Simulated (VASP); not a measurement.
Input of a VASP 6.6.1 run:

File INCAR:

```
PREC     = Accurate       # precision mode
ENCUT    = 500            # plane-wave cutoff, eV
EDIFF    = 1E-7           # SCF threshold, eV
ISMEAR   = 0              # smearing method
SIGMA    = 0.1            # smearing width, eV
LREAL    = F              # projectors in reciprocal space
LASPH    = T              # aspherical terms in the spheres
NELM     = 200            # most SCF steps
ALGO     = Normal         # electronic algorithm
ISIF     = 3              # what is computed and relaxed
LWAVE    = F              # write WAVECAR
LCHARG   = F              # write CHGCAR
GGA      = PE             # functional
IBRION   = 2              # ionic algorithm
NSW      = 90             # ionic steps
EDIFFG   = -0.04          # ionic threshold
GGA_COMPAT= F            
NELMIN   = 4            
LMAXMIX  = 6              # l up to which the mixer works
```

KPOINTS

```
Automatic mesh
0
Gamma
  6 6 4
```

Contents of POSCAR:

```
Dy3Br
1.0
    5.1349090100      0.0000000000      0.0000000000
   -2.5674545000      4.4469616400      0.0000000000
    0.0000000000      0.0000000000      4.7544111300
Dy Br
3 1
Direct
    0.3333333300      0.6666666700      0.0000000000
    0.6666666700      0.3333333300      0.0000000000
    0.0000000000      0.0000000000      0.5000000000
    0.0000000000      0.0000000000      0.0000000000
```

Potentials or basis: VASP PAW PBE potentials, release 64 (Dy_3, Br), 4f in core.

Launch:

```sh
$ cat potpaw_PBE.64/Dy_3/POTCAR potpaw_PBE.64/Br/POTCAR > POTCAR
$ mpirun -np 1 vasp_std > vasp.out
```

Q: What does it give for the band gap on the k mesh?

A: Zero (bands 17 and 18 overlap by 0.63 eV).

Q: What does it give for the relaxed cell?

A: a = 5.385 Å, b = 5.385 Å, c = 5.264 Å, α = 90.00°, β = 90.00°, γ = 120.00°.

Q: What does it give for the relaxed volume?

A: 33.05 Å³/atom.

Q: What does it give for the space group after relaxing (to 0.1 Å)?

A: P6/mmm (No. 191).

Final structure:
```cif
data_structure
_symmetry_space_group_name_H-M 'P 1'
_symmetry_Int_Tables_number 1
_cell_length_a 5.3853
_cell_length_b 5.3853
_cell_length_c 5.2638
_cell_angle_alpha 90.000
_cell_angle_beta 90.000
_cell_angle_gamma 120.000
_cell_volume 132.21
loop_
_atom_site_label
_atom_site_type_symbol
_atom_site_fract_x
_atom_site_fract_y
_atom_site_fract_z
_atom_site_occupancy
Dy1 Dy 0.33333 0.66667 0.00000 1
Dy2 Dy 0.66667 0.33333 0.00000 1
Dy3 Dy 0.00000 0.00000 0.50000 1
Br1 Br 0.00000 0.00000 0.00000 1
```

Caveat: the volume moved by over 15 % at a fixed basis, so the end points are rough; spin-orbit coupling is left out, which moves the levels of the heavy elements; the 4f electrons are frozen in the core, so they carry no moment and show no levels; the run has no spin polarisation. Spin polarisation is off, so any magnetic state and its effect on volume and gap are missing.

The PBE cell relaxation behind this (4 atoms in its input) needed 1.8 min (wall time) on one MPI rank of Intel Xeon 6975P-C (Granite Rapids). The host was shared, so the time is rough.
